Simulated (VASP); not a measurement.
Co:

```
Co
1.0
     0.00000    3.11626    3.11626
     3.11626    0.00000    3.11626
     3.11626    3.11626    0.00000
Co
2
Direct
  0.00000 0.00000 0.00000
  0.25000 0.25000 0.25000
```

This isn't the form of Co at room conditions, which is hcp.

* Program: VASP 6.6.1
* Task: relaxation of cell and atoms
* Functional: PBE
* Potentials or basis: VASP PAW PBE potentials, release 64 (Co)
* Cutoff: 600 eV
* k mesh: 6 × 6 × 6
* Occupations: gaussian, width 0.1 eV
* Spin: collinear spin, ferromagnetic start
* Starting moments: [2.3, 2.3] μB

At the start: pressure -14.0 GPa; volume 30.26 Å³/atom.

How do energy, volume and symmetry change on relaxing?

Over 6 steps the energy falls by 1124.8 meV/atom and the volume is 16.20 Å³/atom (-46.5 %); space group Fd-3m (No. 227, to 0.1 Å) before and after; moment 3.31 μB per cell.

The path:
| step | energy change (eV) | largest force (eV/Å) | pressure (GPa) | volume (Å³) |
| --- | --- | --- | --- | --- |
| 1 | 0.0000 | 0.0000 | -14.01 | 60.52 |
| 2 | -1.8677 | 0.0000 | -12.91 | 40.18 |
| 3 | -2.2471 | 0.0000 | -1.62 | 32.89 |
| 4 | -2.2487 | 0.0000 | 0.95 | 32.11 |
| 5 | -2.2491 | 0.0000 | -0.65 | 32.60 |
| 6 | -2.2495 | 0.0000 | 0.04 | 32.39 |

Final structure:
```
Co
1.0
     0.00000    2.53017    2.53017
     2.53017    0.00000    2.53017
     2.53017    2.53017    0.00000
Co
2
Direct
  0.00000 0.00000 0.00000
  0.25000 0.25000 0.25000
```

Caveat: the volume moved by over 15 % at a fixed basis, so the end points are rough.

The PBE cell relaxation behind this (2 atoms in its input) took 2.7 min on one MPI rank of virtual AMD Turin. Command: `mpirun -np 1 vasp_std > vasp.out`. The host was shared with other jobs.
